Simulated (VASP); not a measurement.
Write the native input for VASP 6.6.1 that does the following.

```
Task                   : relaxation of cell and atoms
Functional             : PBE
Potentials or basis    : VASP PAW PBE potentials, release 64 (Be, Se, O)
Cutoff                 : 600 eV
k mesh                 : 3 × 3 × 4
Occupations            : gaussian, width 0.15 eV
Spin                   : no spin polarisation
Dipole correction      : no
Further INCAR settings : ALGO = Normal; EDIFF = 1e-07; IBRION = 2; EDIFFG = -0.08; NSW = 36; ISIF = 3
```

The structure of Be3Se2O lies in POSCAR:

```
Be3Se2O
1.0
    5.5012146400      0.0000000000      0.0000000000
   -2.7506073200      4.7641916300      0.0000000000
    0.0000000000      0.0000000000      3.1513481400
Be Se O
3 2 1
Direct
    0.5000000000      0.0000000000      0.5000000000
    0.5000000000      0.5000000000      0.5000000000
    0.0000000000      0.5000000000      0.5000000000
    0.3333333300      0.6666666700      0.0000000000
    0.6666666700      0.3333333300      0.0000000000
    0.0000000000      0.0000000000      0.0000000000
```

The cell was generated, and may not be a known phase.

These files were run (other wordings do the same):

INCAR

```
SYSTEM = Be3Se2O
PREC     = Accurate       ! precision mode
ENCUT    = 600            ! plane-wave cutoff, eV
EDIFF    = 1E-7           ! SCF threshold, eV
ISMEAR   = 0              ! smearing method
SIGMA    = 0.15           ! smearing width, eV
LREAL    = .FALSE.        ! projectors in reciprocal space
LASPH    = .TRUE.         ! aspherical terms in the spheres
NELM     = 120            ! most SCF steps
ALGO     = Normal         ! electronic algorithm
ISIF     = 3              ! what is computed and relaxed
LWAVE    = .FALSE.        ! write WAVECAR
LCHARG   = .FALSE.        ! write CHGCAR
GGA      = PE             ! functional
IBRION   = 2              ! ionic algorithm
NSW      = 36             ! ionic steps
EDIFFG   = -0.08          ! ionic threshold
GGA_COMPAT= .FALSE.      
NELMIN   = 4
```

KPOINTS

```
Automatic mesh
0
G
  3 3 4
  0 0 0
```

Potentials or basis: VASP PAW PBE potentials, release 64 (Be, Se, O).

Launch:

```console
$ cat potpaw_PBE.64/Be/POTCAR potpaw_PBE.64/Se/POTCAR potpaw_PBE.64/O/POTCAR > POTCAR
$ mpirun -np 1 vasp_std > vasp.out
```

Results of the run:

```json
{
 "Relaxed volume": "15.53 Å³/atom",
 "Relaxed cell": "a = 5.799 Å, b = 5.799 Å, c = 3.200 Å, α = 90.00°, β = 90.00°, γ = 120.00°",
 "Space group after relaxing (to 0.1 Å)": "P6/mmm (No. 191)",
 "Energy gained by relaxing": "48.2 meV/atom",
 "Ionic steps": "4",
 "Pressure after relaxing": "-0.1 GPa",
 "Band gap on the k mesh": "zero (bands 12 and 13 overlap by 0.24 eV)"
}
```

Caveat: the k points lie up to 0.49 Å⁻¹ apart in the final cell; semilocal functionals underestimate gaps, and a narrow one can read as zero.

Wall time 83 s on 1 thread of Intel(R) Xeon(R) Processor (Emerald Rapids) (shared host), peak memory 0.25 GiB.
